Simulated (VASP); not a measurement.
# Ni (Pm-3m) in VASP: notebook

Ni is run at these levels: r2SCAN; tasks: single point, relaxation of cell and atoms.

Program: VASP 6.6.1. These are calculated values, not measurements. Logs are shortened: lines on timing, memory, paths and dates and some standing lists are left out, and cuts for length are marked.

## 1. The cell of the first run

Symmetry: Pm-3m, No. 221, cubic system. The conventional cell has a = 2.352 Å, b = 2.352 Å, c = 2.352 Å, α = 90.00°, β = 90.00°, γ = 90.00°. Within 3.1 Å of Ni (site symmetry m-3m) lie 6 Ni at 2.35 Å.

This isn't the form of Ni at room conditions, which is fcc.

## 2. Single point, r2SCAN (13.01 Å³/atom)

Input file POSCAR:

```
Ni
1.0
    2.3516627826      0.0000000000      0.0000000000
    0.0000000000      2.3516627826      0.0000000000
    0.0000000000      0.0000000000      2.3516627826
Ni
1
Direct
    0.0000000000      0.0000000000      0.0000000000
```

Input file INCAR.step1:

```
PREC = Accurate ; ENCUT = 520
ISMEAR = -1 ; SIGMA = 0.1
LREAL = False ; LASPH = True
NELM = 100 ; NBANDS = 11
GGA = PE ; ALGO = Normal
EDIFF = 1E-4 ; LWAVE = True
LCHARG = False
```

Input file INCAR.step2:

```
PREC = Accurate ; ENCUT = 520
EDIFF = 1E-6 ; ISMEAR = -1
SIGMA = 0.1 ; LREAL = False
LASPH = True ; NELM = 100
ALGO = Normal ; ISIF = 2
LWAVE = False ; LCHARG = False
METAGGA = R2SCAN ; LMIXTAU = True
NBANDS = 11 ; ISTART = 1
```

Input file KPOINTS:

```
regular mesh
0
Gamma
  15 15 15
```

Potentials or basis: VASP PAW PBE potentials, release 64 (Ni).

Run with:

```console
cat potpaw_PBE.64/Ni/POTCAR > POTCAR
cp INCAR.step1 INCAR
mpirun -np 1 vasp_std > vasp.out
cp INCAR.step2 INCAR
mpirun -np 1 vasp_std > vasp.out
```

OUTCAR:

```text
PREC = Accurate
   ENCUT = 520
   EDIFF = 1E-6
   ISMEAR = -1
   LREAL = False
   LASPH = True
   NELM = 100
   ISIF = 2
   METAGGA = R2SCAN
   ISTART = 1

 ion  position               nearest neighbor table
   1  0.000  0.000  0.000-

  LATTYP: Found a simple cubic cell.
 ALAT       =     2.3516627826

  Lattice vectors:

 A1 = (   2.3516627826,   0.0000000000,   0.0000000000)
 A2 = (   0.0000000000,   2.3516627826,   0.0000000000)
 A3 = (   0.0000000000,   0.0000000000,   2.3516627826)

Analysis of symmetry for initial positions (statically):
=====================================================================
 Subroutine PRICEL returns:
 Original cell was already a primitive cell.

 Routine SETGRP: Setting up the symmetry group for a
 simple cubic supercell.

 Subroutine GETGRP returns: Found 48 space group operations
 (whereof 48 operations were pure point group operations)
 out of a pool of 48 trial point group operations.

The static configuration has the point symmetry O_h .

Analysis of symmetry for dynamics (positions and initial velocities):
=====================================================================
 Subroutine PRICEL returns:
 Original cell was already a primitive cell.

 Routine SETGRP: Setting up the symmetry group for a
 simple cubic supercell.

 Subroutine GETGRP returns: Found 48 space group operations
 (whereof 48 operations were pure point group operations)
 out of a pool of 48 trial point group operations.

The dynamic configuration has the point symmetry O_h .

 Subroutine INISYM returns: Found 48 space group operations
 (whereof 48 operations are pure point group operations),
 and found     1 'primitive' translations

----------------------------------------------------------------------------------------

                                     Primitive cell

  volume of cell :      13.0054

  direct lattice vectors                    reciprocal lattice vectors
     2.351662783  0.000000000  0.000000000     0.425231035  0.000000000  0.000000000
     0.000000000  2.351662783  0.000000000     0.000000000  0.425231035  0.000000000
     0.000000000  0.000000000  2.351662783     0.000000000  0.000000000  0.425231035

  length of vectors
     2.351662783  2.351662783  2.351662783     0.425231035  0.425231035  0.425231035

  position of ions in fractional coordinates (direct lattice)
     0.000000000  0.000000000  0.000000000

  ion indices of the primitive-cell ions
   primitive index   ion index
                 1           1

----------------------------------------------------------------------------------------

 KPOINTS: regular mesh

Automatic generation of k-mesh.
 Grid dimensions read from file:
 generate k-points for:   15   15   15

 Generating k-lattice:

  Cartesian coordinates                     Fractional coordinates (reciprocal lattice)
     0.028348736  0.000000000  0.000000000     0.066666667  0.000000000  0.000000000
     0.000000000  0.028348736  0.000000000     0.000000000  0.066666667  0.000000000
     0.000000000  0.000000000  0.028348736     0.000000000  0.000000000  0.066666667

  Length of vectors
     0.028348736  0.028348736  0.028348736

  Shift w.r.t. Gamma in fractional coordinates (k-lattice)
     0.000000000  0.000000000  0.000000000

 Subroutine IBZKPT returns following result:
 ===========================================

 Found    120 irreducible k-points:

 Following reciprocal coordinates:
            Coordinates               Weight
  0.000000  0.000000  0.000000      1.000000
  0.066667  0.000000  0.000000      6.000000
  0.133333  0.000000  0.000000      6.000000
  0.200000  0.000000  0.000000      6.000000
  0.266667  0.000000  0.000000      6.000000
  0.333333  0.000000  0.000000      6.000000
[... 16 lines left out ...]
  0.266667  0.200000  0.000000     24.000000
  0.333333  0.200000  0.000000     24.000000
 [... further k-points ...]
   k-points           NKPTS =    120   k-points in BZ     NKDIM =    120   number of bands    NBANDS=     11
   number of dos      NEDOS =    301   number of ions     NIONS =      1
   total plane-waves  NPLWV =   5832
   dimension x,y,z NGX =    18 NGY =   18 NGZ =   18
   dimension x,y,z NGXF=    36 NGYF=   36 NGZF=   36
   ions per type =               1
   NGX,Y,Z   is equivalent  to a cutoff of  12.72, 12.72, 12.72 a.u.
   NGXF,Y,Z  is equivalent  to a cutoff of  25.45, 25.45, 25.45 a.u.
 SYSTEM =  unknown system
   PREC   = accura    normal or accurate (medium, high low for compatibility)
   ISTART =      1    job   : 0-new  1-cont  2-samecut
   ICHARG =      0    charge: 1-file 2-atom 10-const
   ISPIN  =      1    spin polarized calculation?
   LNONCOLLINEAR =      F non collinear calculations
   LSORBIT =      F    spin-orbit coupling
   LASPH  =      T    aspherical Exc in radial PAW
   ENCUT  =  520.0 eV  38.22 Ry    6.18 a.u.   4.37  4.37  4.37*2*pi/ulx,y,z
   NELM   =    100;   NELMIN=  2; NELMDL=  0     # of ELM steps
   EDIFF  = 0.1E-05   stopping-criterion for ELM
   LREAL  =      F    real-space projection
   EDIFFG = 0.1E-04   stopping-criterion for IOM
   NSW    =      0    number of steps for IOM
   IBRION =     -1    ionic relax: 0-MD 1-quasi-New 2-CG
   NFREE  =      0    steps in history (QN), initial steepest desc. (CG)
   ISIF   =      2    stress and relaxation
   ISYM   =      2    0-nonsym 1-usesym 2-fastsym
   POTIM  = 0.5000    time-step for ionic-motion
   TEBEG  =    0.0;   TEEND  =   0.0 temperature during run
   PSTRESS=    0.0 pullay stress
   NELECT =      10.0000    total number of electrons
   NUPDOWN=      -1.0000    fix difference up-down
   EMIN   =  10.00;   EMAX   =-10.00  energy-range for DOS
   EFERMI =   0.00;   METHOD = LEGACY
   ISMEAR =    -1;   SIGMA  =   0.10  broadening in eV -4-tet -1-fermi 0-gaus
   EFERMI_NEDOS =   21; number of points for ismear=-14 and -15
   IALGO  =     38    algorithm
   IMIX   =      4    mixing-type and parameters
     AMIX     =   0.40;   BMIX     =  1.00
     AMIX_MAG =   1.60;   BMIX_MAG =  1.00
  volume/ion in A,a.u.               =      13.01        87.77
  Fermi-wavevector in a.u.,A,eV,Ry     =   1.499799  2.834210 30.604913  2.249398
  Thomas-Fermi vector in A             =   2.611382
   LORBIT       =      0    0 simple, 1 ext, 2 COOP (PROOUT), +10 PAW based schemes
   METAGGA = R2SCAN    functional components
   LHFCALC =     F    Hartree Fock is set to
   AEXX    =    0.0000 exact exchange contribution
   IVDW    =     0    specifies the selected vdW correction
   LEPSILON=     F    determine dielectric tensor
   LRPA    =     F    only Hartree local field effects (RPA)
 non-spin polarized calculation
  energy-cutoff  :      520.00
  volume of cell :       13.01
 maximum number of plane-waves:       365
 NGX is ok and might be reduce to    18
   NGX =  9   NGY =  9   NGZ =  9

 number of electron      10.0000004 magnetization

 Free energy of the ion-electron system (eV)
  ---------------------------------------------------
  ext. energy  EPLUGINS =         0.00000000
  ---------------------------------------------------
  free energy    TOTEN  =       -11.13412794 eV

  energy without entropy =      -11.06082390  energy(sigma->0) =      -11.09747592

 E-fermi :   6.8232     XC(G=0): -12.9592

 val. band max:        6.8222175012   @ k =   0.4000   0.0667   0.0667
 cond. band min:       6.8265972279   @ k =   0.0000   0.0000   0.0000
 fundamental gap:      0.0043797267
 Fermi energy:         6.8232466796

 k-point     1 :       0.0000    0.0000    0.0000
  band No.  band energies     occupation
      1      -1.0548      2.00000
      2       3.6621      2.00000
      3       3.6621      2.00000
      4       6.8266      0.98325
      5       6.8266      0.98325
      6       6.8266      0.98323
      7      26.9077      0.00000
      8      26.9077      0.00000
      9      26.9077      0.00000
     10      30.4633      0.00000
     11      30.4633      0.00000

 k-point     2 :       0.0667    0.0000    0.0000
  band No.  band energies     occupation
      1      -0.9215      2.00000
      2       3.6802      2.00000
      3       3.7195      2.00000
      4       6.7790      1.21762
      5       6.7790      1.21761
      6       6.8304      0.96427
      7      25.0797      0.00000
      8      27.0857      0.00000
      9      27.0857      0.00000
     10      30.5024      0.00000
     11      31.7897      0.00000

 k-point     3 :       0.1333    0.0000    0.0000
  band No.  band energies     occupation
      1      -0.5287      2.00000
      2       3.7318      2.00000
      3       3.8868      2.00000
      4       6.6466      1.70801
      5       6.6466      1.70800
      6       6.8412      0.91068
      7      22.2041      0.00000
      8      27.6096      0.00000
      9      27.6096      0.00000
     10      30.6204      0.00000
     11      32.8927      0.00000

 k-point     4 :       0.2000    0.0000    0.0000
  band No.  band energies     occupation
      1       0.1005      2.00000
      2       3.8087      2.00000
      3       4.1504      2.00000
      4       6.4569      1.95001
      5       6.4569      1.95001
      6       6.8570      0.83262
      7      19.3485      0.00000
      8      28.4523      0.00000
      9      28.4523      0.00000
     10      30.8185      0.00000
     11      33.3767      0.00000
[... 239 lines left out ...]
 k-point    22 :       0.2000    0.2000    0.0000
  band No.  band energies     occupation
      1       1.1823      2.00000
      2       4.0933      2.00000
      3       4.5237      2.00000
      4       6.1225      1.99819
      5       6.4627      1.94708
      6       6.5442      1.88427
      7      19.6417      0.00000
      8      21.4720      0.00000
      9      29.9565      0.00000
     10      32.5413      0.00000
     11      36.2766      0.00000

 k-point    23 :       0.2667    0.2000    0.0000
  band No.  band energies     occupation
      1       1.9099      2.00000
      2       4.1901      2.00000
      3       4.8224      2.00000
      4       6.0576      1.99905
      5       6.2938      1.99001
      6       6.5387      1.89017
      7      17.5230      0.00000
      8      21.7629      0.00000
      9      31.0560      0.00000
     10      32.9621      0.00000
     11      33.8019      0.00000

 k-point    24 :       0.3333    0.2000    0.0000
  band No.  band energies     occupation
      1       2.6724      2.00000
      2       4.2550      2.00000
      3       4.9779      2.00000
      4       6.1105      1.99840
      5       6.3664      1.97947
      6       6.5609      1.86475
      7      15.1225      0.00000
      8      22.7713      0.00000
      9      31.4579      0.00000
     10      32.3975      0.00000
     11      33.4484      0.00000

 [... further k-points ...]
[... 5 lines left out ...]
  --------------------------------------------------------------------------------------
  -------------------------------------------------------------------------------------
  Total       -0.8269868     -0.8269868     -0.8269868      0.0000000      0.0000000      0.0000000
  in kB     -101.8788437   -101.8788437   -101.8788437      0.0000000      0.0000000      0.0000000
  external PRESSURE =    -101.8788437 kB  Pullay stress =       0.0000000 kB

 VOLUME and BASIS-vectors are now :
 -----------------------------------------------------------------------------
  energy-cutoff  :      520.00
  volume of cell :       13.01
      direct lattice vectors                 reciprocal lattice vectors
     2.351662783  0.000000000  0.000000000     0.425231035  0.000000000  0.000000000
     0.000000000  2.351662783  0.000000000     0.000000000  0.425231035  0.000000000
     0.000000000  0.000000000  2.351662783     0.000000000  0.000000000  0.425231035

 POSITION                                       TOTAL-FORCE (eV/Angst)
 -----------------------------------------------------------------------------------
      0.00000      0.00000      0.00000         0.000000      0.000000      0.000000
 -----------------------------------------------------------------------------------
    total drift:                               -0.000000      0.000000      0.000000

  FREE ENERGIE OF THE ION-ELECTRON SYSTEM (eV)
  ---------------------------------------------------
  free  energy   TOTEN  =       -11.1341279408 eV

  energy  without entropy=      -11.0608239013  energy(sigma->0) =      -11.09747592
```

Wall time 67 s (1 thread of Intel Xeon 8259CL, shared host); peak memory 0.13 GiB.

What came out:

```
Free energy            : -11.1341 eV
Pressure               : -10.2 GPa
Band gap on the k mesh : zero (bands 5 and 6 overlap by 1.25 eV)
```

Caveat: the cell stands under tension; the PAW data sets were made with another functional, which shifts forces and pressure a little; the run has no spin polarisation. Spin polarisation is off, so any magnetic state and its effect on volume and gap are missing.

## 3. Single point, r2SCAN (13.49 Å³/atom)

This run uses another cell than the first one, of 13.49 Å³/atom.

Input file POSCAR:

```
Ni
1.0
    2.3803444238      0.0000000000      0.0000000000
    0.0000000000      2.3803444238      0.0000000000
    0.0000000000      0.0000000000      2.3803444238
Ni
1
Direct
    0.0000000000      0.0000000000      0.0000000000
```

Input file INCAR.step1:

```
SYSTEM = Ni
  PREC = Accurate
  ENCUT = 520
  ISMEAR = -1
  SIGMA = 0.1
  LREAL = .False.
  LASPH = .True.
  NELM = 60
  NBANDS = 11
  GGA = PE
  ALGO = Normal
  EDIFF = 1E-4
  LWAVE = .True.
  LCHARG = .False.
```

Input file INCAR.step2:

```
SYSTEM = Ni
  PREC = Accurate
  ENCUT = 520
  EDIFF = 1E-6
  ISMEAR = -1
  SIGMA = 0.1
  LREAL = .False.
  LASPH = .True.
  NELM = 60
  ALGO = Normal
  ISIF = 2
  LWAVE = .False.
  LCHARG = .False.
  METAGGA = R2SCAN
  LMIXTAU = .True.
  NBANDS = 11
  ISTART = 1
```

Input file KPOINTS:

```
regular mesh
0
Gamma
  15 15 15
  0 0 0
```

Potentials or basis: VASP PAW PBE potentials, release 64 (Ni).

Run with:

```console
cat potpaw_PBE.64/Ni/POTCAR > POTCAR
cp INCAR.step1 INCAR
mpirun -np 1 vasp_std > vasp.out
cp INCAR.step2 INCAR
mpirun -np 1 vasp_std > vasp.out
```

Wall time 78 s (1 thread of Intel Xeon 8259CL, shared host); peak memory 0.13 GiB.

It converged, with:

```yaml
Free_energy: -11.0976 eV
Pressure: -13.9 GPa
Band_gap_on_the_k_mesh: zero (bands 5 and 6 overlap by 1.20 eV)
```

Levels at points of the mesh, in eV from the Fermi level:
```tsv
k point	band 1	band 2	band 3	band 4	band 5	band 6	band 7	band 8	band 9	band 10
(0.00, 0.00, 0.00)	-7.64	-3.00	-3.00	-0.01	-0.01	-0.01	19.64	19.64	19.64	23.12
```

Caveat: the cell stands under tension; the PAW data sets were made with another functional, which shifts forces and pressure a little; the run has no spin polarisation. Spin polarisation is off, so any magnetic state and its effect on volume and gap are missing.

(Continued in part 2 of 2.)
